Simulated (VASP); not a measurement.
The system is AlAs.

```
Al As
1.0
     0.00000    2.84000    2.84000
     2.84000    0.00000    2.84000
     2.84000    2.84000    0.00000
Al As
1 1
Direct
  0.00000 0.00000 0.00000
  0.25000 0.25000 0.25000
```

- Program: VASP 6.6.1
- Task: relaxation of cell and atoms
- Functional: LDA
- Potentials or basis: VASP PAW LDA potentials, release 64 (Al, As)
- Cutoff: 500 eV
- k mesh: 8 × 8 × 8
- Occupations: gaussian, width 0.02 eV
- Spin: no spin polarisation

At the start: pressure -1.6 GPa; volume 22.91 Å³/atom.

Question: How do energy, volume and symmetry change on relaxing?

Answer: Over 3 steps the energy falls by 2.6 meV/atom and the volume is 22.40 Å³/atom (-2.2 %); space group F-43m (No. 216, to 0.1 Å) before and after.

Step by step:
| step | energy change (eV) | largest force (eV/Å) | pressure (GPa) | volume (Å³) |
| --- | --- | --- | --- | --- |
| 1 | 0.0000 | 0.0000 | -1.62 | 45.81 |
| 2 | -0.0039 | 0.0000 | 0.88 | 44.29 |
| 3 | -0.0052 | 0.0000 | 0.00 | 44.80 |

Final structure:
```
Al As
1.0
     0.00000    2.81888    2.81888
     2.81888    0.00000    2.81888
     2.81888    2.81888    0.00000
Al As
1 1
Direct
  0.00000 0.00000 0.00000
  0.25000 0.25000 0.25000
```

The LDA cell relaxation behind this (2 atoms in its input) needed 15 s on one MPI rank of AMD EPYC 7R13 (Zen 3). The command was `mpirun -np 1 vasp_std > vasp.out`. The host was shared with other jobs, which can slow a run.
